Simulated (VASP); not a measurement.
Here is a VASP 6.6.1 calculation.

POSCAR

```
In
1.0
   -1.6254700000      1.6254700000      2.4737000000
    1.6254700000     -1.6254700000      2.4737000000
    1.6254700000      1.6254700000     -2.4737000000
In
1
Direct
    0.0000000000      0.0000000000      0.0000000000
```

File INCAR.step1:

```
PREC = Accurate ; ENCUT = 400
EDIFF = 1E-5 ; ISMEAR = 1
SIGMA = 0.01 ; LREAL = F
LASPH = T ; NELM = 120
ALGO = Normal ; ISIF = 2
LWAVE = T ; LCHARG = F
NBANDS = 12 ; GGA = PE
GGA_COMPAT = F
```

The input INCAR.step2:

```
PREC = Accurate ; ENCUT = 400
EDIFF = 1E-6 ; ISMEAR = 1
SIGMA = 0.01 ; LREAL = F
LASPH = T ; NELM = 120
ALGO = Normal ; ISIF = 2
LWAVE = F ; LCHARG = F
GGA = PE ; LHFCALC = T
AEXX = 0.25 ; PRECFOCK = Normal
NBANDS = 12 ; ISTART = 1
GGA_COMPAT = F
```

File KPOINTS:

```
regular mesh
0
Gamma
  7 7 7
```

Potentials or basis: VASP PAW PBE potentials, release 64 (In_d).

Run with:

```sh
$ cat potpaw_PBE.64/In_d/POTCAR > POTCAR
$ cp INCAR.step1 INCAR
$ mpirun -np 1 vasp_std > vasp.out
$ cp INCAR.step2 INCAR
$ mpirun -np 1 vasp_std > vasp.out
```

Estimate the band gap on the k mesh.

zero (an odd number of electrons rules out a gap without spin polarisation).

What does it give for the pressure?

0.0 GPa.

Stress tensor (GPa, compression positive):
```
-0.66  0.00  0.00
 0.00 -0.66  0.00
 0.00  0.00  1.34
```

Caveat: the PAW data sets were made with another functional, which shifts forces and pressure a little; spin-orbit coupling is left out, which moves the levels of the heavy elements.

The PBE0 single point behind this took 28 min on one MPI rank of AMD EPYC 9R45 (Zen 5). The host was shared with other jobs.
